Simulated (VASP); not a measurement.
# Li2Pd (P6/mmm) in VASP: further runs, part 2 of 2

VASP 6.6.1.

### Step 4. Electric field gradients, LDA (13.95 Å³/atom)

This run uses another cell than the first one, of 13.95 Å³/atom.

File INCAR:

```
PREC     = Accurate       # precision mode
ENCUT    = 520            # plane-wave cutoff, eV
EDIFF    = 1E-8           # SCF threshold, eV
ISMEAR   = -1             # smearing method
SIGMA    = 0.08           # smearing width, eV
LREAL    = False          # projectors in reciprocal space
LASPH    = True           # aspherical terms in the spheres
NELM     = 60             # most SCF steps
ALGO     = Normal         # electronic algorithm
ISIF     = 2              # what is computed and relaxed
LWAVE    = False          # write WAVECAR
LCHARG   = False          # write CHGCAR
GGA      = CA             # functional
LEFG     = True         
NBANDS   = 15             # bands
```

File KPOINTS:

```
Automatic mesh
0
Gamma
  11 11 15
```

File POSCAR:

```
Li2Pd
1.0
    4.2125639578      0.0000000000      0.0000000000
   -2.1062819789      3.6481874025      0.0000000000
    0.0000000000      0.0000000000      2.7227631424
Li Pd
2 1
Direct
    0.3333333333      0.6666666667      0.5000000000
    0.6666666667      0.3333333333      0.5000000000
    0.0000000000      0.0000000000      0.0000000000
```

Potentials or basis: VASP PAW LDA potentials, release 64 (Li_sv, Pd).

The run is started by

```sh
> cat potpaw_LDA.64/Li_sv/POTCAR potpaw_LDA.64/Pd/POTCAR > POTCAR
> mpirun -np 1 vasp_std > vasp.out
```

OUTCAR:

```text
PREC = Accurate
   ENCUT = 520
   EDIFF = 1E-8
   ISMEAR = -1
   LREAL = False
   LASPH = True
   NELM = 60
   ISIF = 2
   GGA = CA

 ion  position               nearest neighbor table
   1  0.333  0.667  0.500-   2 2.43   2 2.43   2 2.43   3 2.79   3 2.79   3 2.79   3 2.79   3 2.79
                             3 2.79
   2  0.667  0.333  0.500-   1 2.43   1 2.43   1 2.43   3 2.79   3 2.79   3 2.79   3 2.79   3 2.79
                             3 2.79
   3  0.000  0.000  0.000-   1 2.79   2 2.79   1 2.79   2 2.79   1 2.79   1 2.79   2 2.79   2 2.79
                             2 2.79   2 2.79   1 2.79   1 2.79

  LATTYP: Found a hexagonal cell.
 ALAT       =     4.2125639578
 C/A-ratio  =     0.6463434549

  Lattice vectors:

 A1 = (   4.2125639578,   0.0000000000,   0.0000000000)
 A2 = (  -2.1062819789,   3.6481874025,   0.0000000000)
 A3 = (   0.0000000000,   0.0000000000,   2.7227631424)

Analysis of symmetry for initial positions (statically):
=====================================================================
 Subroutine PRICEL returns:
 Original cell was already a primitive cell.

 Routine SETGRP: Setting up the symmetry group for a
 hexagonal supercell.

 Subroutine GETGRP returns: Found 24 space group operations
 (whereof 24 operations were pure point group operations)
 out of a pool of 24 trial point group operations.

The static configuration has the point symmetry D_6h.

Analysis of symmetry for dynamics (positions and initial velocities):
=====================================================================
 Subroutine PRICEL returns:
 Original cell was already a primitive cell.

 Routine SETGRP: Setting up the symmetry group for a
 hexagonal supercell.

[... 582 lines left out ...]
      6       1.8446      2.00000
      7       3.1686      2.00000
      8       3.2011      2.00000
      9       5.9229      0.00000
     10       6.6805      0.00000
     11      11.5887      0.00000
     12      12.5716      0.00000
     13      14.7681      0.00000
     14      15.5576      0.00000
     15      17.2456      0.00000

 [... further k-points ...]
[... 5 lines left out ...]
  --------------------------------------------------------------------------------------
  -------------------------------------------------------------------------------------
  Total       -0.9189580     -0.9189580     -1.6717613     -0.0000000     -0.0000000     -0.0000000
  in kB      -35.1862309    -35.1862309    -64.0105160     -0.0000000     -0.0000000     -0.0000000
  external PRESSURE =     -44.7943259 kB  Pullay stress =       0.0000000 kB

 VOLUME and BASIS-vectors are now :
 -----------------------------------------------------------------------------
  energy-cutoff  :      520.00
  volume of cell :       41.84
      direct lattice vectors                 reciprocal lattice vectors
     4.212563958  0.000000000  0.000000000     0.237385120  0.137054363  0.000000000
    -2.106281979  3.648187403  0.000000000     0.000000000  0.274108726  0.000000000
     0.000000000  0.000000000  2.722763142     0.000000000  0.000000000  0.367273959

 POSITION                                       TOTAL-FORCE (eV/Angst)
 -----------------------------------------------------------------------------------
     -0.00000      2.43212      1.36138        -0.000000      0.000000     -0.000000
      2.10628      1.21606      1.36138         0.000000      0.000000      0.000000
      0.00000      0.00000      0.00000         0.000000      0.000000      0.000000
 -----------------------------------------------------------------------------------
    total drift:                                0.000000     -0.000000     -0.000000

  FREE ENERGIE OF THE ION-ELECTRON SYSTEM (eV)
  ---------------------------------------------------
  free  energy   TOTEN  =       -11.6601612352 eV

  energy  without entropy=      -11.6455993236  energy(sigma->0) =      -11.65288028

 Electric field gradients (V/A^2)
---------------------------------------------------------------------
 ion       V_xx      V_yy      V_zz      V_xy      V_xz      V_yz
---------------------------------------------------------------------
   1      -0.014    -0.016     0.030    -0.002     0.000    -0.000
   2      -0.014    -0.016     0.030    -0.002     0.000     0.000
   3      41.379    41.379   -82.758     0.000    -0.000    -0.000
---------------------------------------------------------------------

 Electric field gradients after diagonalization (V/A^2)
 (convention: |V_zz| > |V_xx| > |V_yy|)
----------------------------------------------------------------------
 ion       V_xx      V_yy      V_zz     asymmetry (V_yy - V_xx)/ V_zz
----------------------------------------------------------------------
   1      -0.017    -0.013     0.030       0.154
   2      -0.017    -0.013     0.030       0.154
   3      41.379    41.379   -82.758       0.000
----------------------------------------------------------------------

           NMR quadrupolar parameters

 Cq : quadrupolar parameter    Cq=e*Q*V_zz/h
 eta: asymmetry parameters     (V_yy - V_xx)/ V_zz
 Q  : nuclear electric quadrupole moment in mb (millibarn)
----------------------------------------------------------------------
 ion       Cq(MHz)       eta       Q (mb)
----------------------------------------------------------------------
   1       0.000       0.154       1.000
   2       0.000       0.154       1.000
   3      -0.200       0.000       1.000
----------------------------------------------------------------------
```

OSZICAR:

```text
N       E                     dE             d eps       ncg     rms          rms(c)
DAV:   1     0.773183134420E+02    0.77318E+02   -0.69422E+03  3840   0.108E+03
DAV:   2    -0.431872192491E+01   -0.81637E+02   -0.74168E+02  4645   0.241E+02
DAV:   3    -0.119160111844E+02   -0.75973E+01   -0.74353E+01  7329   0.484E+01
DAV:   4    -0.120363141284E+02   -0.12030E+00   -0.12014E+00  4337   0.865E+00
DAV:   5    -0.120384220685E+02   -0.21079E-02   -0.21079E-02  5619   0.889E-01    0.520E+00
DAV:   6    -0.118276785225E+02    0.21074E+00   -0.18102E+00  4253   0.130E+01    0.222E+00
DAV:   7    -0.116724687198E+02    0.15521E+00   -0.30706E-01  4190   0.550E+00    0.717E-01
DAV:   8    -0.116615083887E+02    0.10960E-01   -0.15530E-02  5659   0.775E-01    0.329E-01
DAV:   9    -0.116601373597E+02    0.13710E-02   -0.58699E-03  4919   0.677E-01    0.777E-02
DAV:  10    -0.116601642301E+02   -0.26870E-04   -0.13694E-04  5017   0.106E-01    0.173E-02
DAV:  11    -0.116601613182E+02    0.29120E-05   -0.18165E-05  5115   0.405E-02    0.340E-03
DAV:  12    -0.116601612285E+02    0.89694E-07   -0.59391E-07  5015   0.680E-03    0.361E-04
DAV:  13    -0.116601612352E+02   -0.67555E-08   -0.46446E-08  5182   0.142E-03
   1 F= -.11660161E+02 E0= -.11652880E+02  d E =-.145619E-01
```

stdout:

```text
POSCAR found type information on POSCAR LiPd
 POSCAR found :  2 types and       3 ions
 scaLAPACK will be used
 LDA part: xc-table for (Slater(with rela. corr.)+CA(PZ))
 , standard interpolation
 POSCAR, INCAR and KPOINTS ok, starting setup
 FFT: planning ... GRIDC
 FFT: planning ... GRID_SOFT
 FFT: planning ... GRID
 WAVECAR not read
 entering main loop
ion   1

ion   2

ion   3
```

Run time: 64 s. Hardware: 1 thread of Oxide Virtual Turin-like, shared host; peak memory 0.16 GiB.

Results:

```
Free energy                             : -11.6602 eV
Band gap on the k mesh                  : zero (bands 8 and 9 overlap by 2.30 eV)
Largest electric field gradient by atom : Li +0.0; Pd -82.8 V/Å²
```

Levels at points of the mesh, in eV from the Fermi level:
```tsv
k point	band 4	band 5	band 6	band 7	band 8	band 9	band 10	band 11	band 12	band 13
(0.00, 0.00, 0.00)	-3.63	-2.93	-2.93	-1.07	-1.07	4.17	4.17	5.56	5.56	9.14
```

Electric field gradients, principal values (V/Å²):
```
atom   least  middle  greatest (by size)
1 Li  -0.013  -0.017               0.030
2 Li  -0.013  -0.017               0.030
3 Pd  41.379  41.379             -82.758
```

Caveat: the cutoff is under 1.25 times the usual one of these potentials, so pressure, stress and relaxed cells hold a basis-set (Pulay) error; without QUAD_EFG the Cq values of the log hold for a quadrupole moment of 1 mb, not for the nuclei.

### Step 5. Electric field gradients, LDA (zz strain of -1 %)

File INCAR:

```
SYSTEM = Li2Pd
PREC     = Accurate       ! precision mode
ENCUT    = 520            ! plane-wave cutoff, eV
EDIFF    = 1E-8           ! SCF threshold, eV
ISMEAR   = -1             ! smearing method
SIGMA    = 0.08           ! smearing width, eV
LREAL    = .False.        ! projectors in reciprocal space
LASPH    = .True.         ! aspherical terms in the spheres
NELM     = 80             ! most SCF steps
ALGO     = Normal         ! electronic algorithm
ISIF     = 2              ! what is computed and relaxed
LWAVE    = .False.        ! write WAVECAR
LCHARG   = .False.        ! write CHGCAR
LEFG     = .True.       
NBANDS   = 15             ! bands
```

File KPOINTS:

```
regular mesh
0
Gamma
  11 11 15
  0 0 0
```

File POSCAR:

```
Li2Pd
1.0
    4.2267001844      0.0000000000      0.0000000000
   -2.1133500922      3.6604297339      0.0000000000
    0.0000000000      0.0000000000      2.7045810000
Li Pd
2 1
Direct
    0.3333333333      0.6666666667      0.5000000000
    0.6666666667      0.3333333333      0.5000000000
    0.0000000000      0.0000000000      0.0000000000
```

Potentials or basis: VASP PAW LDA potentials, release 64 (Li_sv, Pd).

The run is started by

```sh
> cat potpaw_LDA.64/Li_sv/POTCAR potpaw_LDA.64/Pd/POTCAR > POTCAR
> mpirun -np 1 vasp_std > vasp.out
```

OUTCAR:

```text
SYSTEM = Li2Pd
   PREC = Accurate
   ENCUT = 520
   EDIFF = 1E-8
   ISMEAR = -1
   LREAL = .False.
   LASPH = .True.
   NELM = 80
   ISIF = 2

 ion  position               nearest neighbor table
   1  0.333  0.667  0.500-   2 2.44   2 2.44   2 2.44   3 2.79   3 2.79   3 2.79   3 2.79   3 2.79
                             3 2.79
   2  0.667  0.333  0.500-   1 2.44   1 2.44   1 2.44   3 2.79   3 2.79   3 2.79   3 2.79   3 2.79
                             3 2.79
   3  0.000  0.000  0.000-   1 2.79   2 2.79   1 2.79   2 2.79   2 2.79   2 2.79   1 2.79   1 2.79
                             2 2.79   2 2.79   1 2.79   1 2.79
[... 660 lines left out ...]

 Electric field gradients (V/A^2)
---------------------------------------------------------------------
 ion       V_xx      V_yy      V_zz      V_xy      V_xz      V_yz
---------------------------------------------------------------------
   1      -0.046    -0.048     0.095    -0.002     0.000     0.000
   2      -0.046    -0.048     0.095    -0.002    -0.000     0.000
   3      41.842    41.842   -83.684    -0.000    -0.000    -0.000
---------------------------------------------------------------------

 Electric field gradients after diagonalization (V/A^2)
 (convention: |V_zz| > |V_xx| > |V_yy|)
----------------------------------------------------------------------
 ion       V_xx      V_yy      V_zz     asymmetry (V_yy - V_xx)/ V_zz
----------------------------------------------------------------------
   1      -0.049    -0.045     0.095       0.043
   2      -0.049    -0.045     0.095       0.043
   3      41.842    41.842   -83.684       0.000
----------------------------------------------------------------------

           NMR quadrupolar parameters

 Cq : quadrupolar parameter    Cq=e*Q*V_zz/h
 eta: asymmetry parameters     (V_yy - V_xx)/ V_zz
 Q  : nuclear electric quadrupole moment in mb (millibarn)
----------------------------------------------------------------------
 ion       Cq(MHz)       eta       Q (mb)
----------------------------------------------------------------------
   1       0.000       0.043       1.000
   2       0.000       0.043       1.000
   3      -0.202       0.000       1.000
----------------------------------------------------------------------
```

stdout:

```text
POSCAR found type information on POSCAR LiPd
 POSCAR found :  2 types and       3 ions
 scaLAPACK will be used
 LDA part: xc-table for (Slater(with rela. corr.)+CA(PZ))
 , standard interpolation
 POSCAR, INCAR and KPOINTS ok, starting setup
 FFT: planning ... GRIDC
 FFT: planning ... GRID_SOFT
 FFT: planning ... GRID
 WAVECAR not read
 entering main loop
ion   1

ion   2

ion   3
```

It took 39 s on 1 thread of Oxide Virtual Turin-like, shared host; peak memory 0.16 GiB.

What came out:

- Free energy: -11.6643 eV
- Band gap on the k mesh: zero (bands 8 and 9 overlap by 2.33 eV)
- Largest electric field gradient by atom: Li +0.1; Pd -83.7 V/Å²

Electric field gradients, principal values (V/Å²):
```
atom   least  middle  greatest (by size)
1 Li  -0.045  -0.049               0.095
2 Li  -0.045  -0.049               0.095
3 Pd  41.842  41.842             -83.684
```

Caveat: the cell differs from its parent crystal (zz strain of -1 %); the cutoff is under 1.25 times the usual one of these potentials, so pressure, stress and relaxed cells hold a basis-set (Pulay) error; without QUAD_EFG the Cq values of the log hold for a quadrupole moment of 1 mb, not for the nuclei.

### Step 6. Overview

```csv
cell,gap on the mesh (eV)
"a = 4.170, b = 4.170, c = 2.695 Å, angles 90.0, 90.0, 120.0°, 3 atoms",none
"a = 4.213, b = 4.213, c = 2.723 Å, angles 90.0, 90.0, 120.0°, 3 atoms",none
"a = 4.227, b = 4.227, c = 2.705 Å, angles 90.0, 90.0, 120.0°, 3 atoms",none
```

Alike in all rows: task electric field gradients; level LDA; potentials or basis VASP PAW LDA potentials, release 64 (Li_sv, Pd); no spin polarisation; k mesh 11 × 11 × 15; cutoff (eV) 520; smearing fermi-dirac 0.08 eV.

Caveats: the cutoff is under 1.25 times the usual one of these potentials, so pressure, stress and relaxed cells hold a basis-set (Pulay) error.

Absolute energies hang on the potentials; compare differences alone.
